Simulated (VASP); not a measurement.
Write the native input for VASP 6.6.1 that does the following.

| Quantity | Value |
| --- | --- |
| Task | single point |
| Functional | PBEsol |
| Potentials or basis | VASP PAW PBE potentials, release 64 (In_d, O) |
| Cutoff | 520 eV |
| k mesh | 1 × 1 × 1 |
| Occupations | fermi-dirac, width 0.05 eV |
| Spin | no spin polarisation |
| Dipole correction | no |
| Further INCAR settings | LREAL = Auto; ALGO = Normal; EDIFF = 1e-06; NBANDS = 394 |

The structure of In32O47 (a cell with a defect) lies in POSCAR:

```
In32O47
1.0
   10.1614380000      0.0000000000      0.0000000000
    0.0000000000     10.1614380000      0.0000000000
    0.0000000000      0.0000000000     10.1614380000
In O
32 47
Direct
    0.2490000000      0.2494000000      0.2489700000
    0.4653700000      0.9982700000      0.2480700000
    0.0341200000      0.9992800000      0.7500400000
    0.2501800000      0.4656600000      0.9995900000
    0.7490900000      0.0325400000      0.0014400000
    0.9995700000      0.2501500000      0.4667300000
    0.0002300000      0.7494200000      0.0333100000
    0.0363900000      0.5009400000      0.2489600000
    0.2473800000      0.0323100000      0.4984800000
    0.4997100000      0.2500500000      0.0350700000
    0.5331100000      0.5012100000      0.2498800000
    0.7510400000      0.5326800000      0.0010700000
    0.2496800000      0.9654200000      0.9997600000
    0.4962600000      0.2431900000      0.5286700000
    0.5319000000      0.9995500000      0.7505300000
    0.9662300000      0.9997400000      0.2497600000
    0.7500900000      0.2490700000      0.2506500000
    0.7581400000      0.4724200000      0.4904000000
    0.2515800000      0.5338500000      0.4994700000
    0.0007200000      0.7508300000      0.5326200000
    0.0013600000      0.2488200000      0.9670900000
    0.2500000000      0.7499800000      0.2493600000
    0.4996900000      0.7515200000      0.4662200000
    0.2508600000      0.2489400000      0.7501300000
    0.4653600000      0.5015100000      0.7516500000
    0.7507100000      0.7513200000      0.7494000000
    0.2491500000      0.7498000000      0.7496100000
    0.7498200000      0.7518200000      0.2478700000
    0.7531000000      0.2448000000      0.7543200000
    0.9658700000      0.5003200000      0.7503700000
    0.7496700000      0.9672400000      0.4994300000
    0.4998300000      0.7492600000      0.9651900000
    0.3887000000      0.1523700000      0.3790400000
    0.1082500000      0.1562600000      0.6185300000
    0.3822400000      0.3898000000      0.1548900000
    0.3826200000      0.6106100000      0.3454800000
    0.6175700000      0.1101100000      0.1550700000
    0.1557600000      0.3813900000      0.3917800000
    0.3575000000      0.3821100000      0.6095900000
    0.1554300000      0.6179400000      0.1086600000
    0.1105400000      0.3457600000      0.1177200000
    0.1168400000      0.1102600000      0.3456300000
    0.3450600000      0.1175800000      0.1090900000
    0.6102700000      0.6536800000      0.1151600000
    0.3898800000      0.8444400000      0.1170800000
    0.8459200000      0.8818500000      0.1089600000
    0.6546300000      0.3819300000      0.1139700000
    0.8824100000      0.1075800000      0.8471600000
    0.6524900000      0.1242700000      0.6106300000
    0.8448600000      0.1189600000      0.3907000000
    0.3795400000      0.1074100000      0.6528500000
    0.8788500000      0.3471100000      0.6170600000
    0.8899400000      0.1541100000      0.1183400000
    0.8849600000      0.3900000000      0.3430800000
    0.8826300000      0.6101900000      0.1548000000
    0.1096200000      0.8448200000      0.8815600000
    0.1184100000      0.6083600000      0.6534600000
    0.1182400000      0.3890700000      0.8441200000
    0.1107200000      0.6543500000      0.3815200000
    0.6177100000      0.8908100000      0.3449100000
    0.1177200000      0.8898000000      0.1540500000
    0.3448400000      0.8817800000      0.3894300000
    0.1534200000      0.8819000000      0.6097600000
    0.3464500000      0.6172600000      0.8892100000
    0.3910300000      0.3449000000      0.8814900000
    0.6091800000      0.1540700000      0.8823500000
    0.1545400000      0.1172700000      0.8897400000
    0.8897600000      0.6538100000      0.8816800000
    0.8814600000      0.8913600000      0.6536200000
    0.6534900000      0.8808600000      0.8898600000
    0.6099900000      0.8486000000      0.6174700000
    0.3899600000      0.6552500000      0.6178200000
    0.8898500000      0.8464200000      0.3815000000
    0.6212500000      0.6043100000      0.8401800000
    0.6126500000      0.3495800000      0.3922800000
    0.3812900000      0.8892500000      0.8455100000
    0.8463600000      0.6189900000      0.6090400000
    0.6546600000      0.6204800000      0.3873200000
    0.8458400000      0.3806800000      0.8905600000
```

The input as run:

INCAR

```
SYSTEM = In32O47
PREC = Accurate
ENCUT = 520
EDIFF = 1E-6
ISMEAR = -1
SIGMA = 0.05
LREAL = Auto
LASPH = .TRUE.
NELM = 120
ALGO = Normal
ISIF = 2
LWAVE = .FALSE.
LCHARG = .FALSE.
GGA = PS
NBANDS = 394
GGA_COMPAT = .FALSE.
```

KPOINTS

```
Automatic mesh
0
G
  1 1 1
  0 0 0
```

Potentials or basis: VASP PAW PBE potentials, release 64 (In_d, O).

Launch:

```console
$ cat potpaw_PBE.64/In_d/POTCAR potpaw_PBE.64/O/POTCAR > POTCAR
$ mpirun -np 1 vasp_gam > vasp.out
```

It gave:

* Pressure: 1.5 GPa
* Largest force: 0.634 eV/Å
* Band gap on the k mesh: 1.81 eV

Caveat: the k points lie up to 0.62 Å⁻¹ apart; the PAW data sets were made with another functional, which shifts forces and pressure a little; spin-orbit coupling is left out, which moves the levels of the heavy elements.

Wall time 25 min on 1 thread of AMD EPYC 7R43 64-Core Processor (Zen 3), on a shared host, peak memory 0.94 GiB.
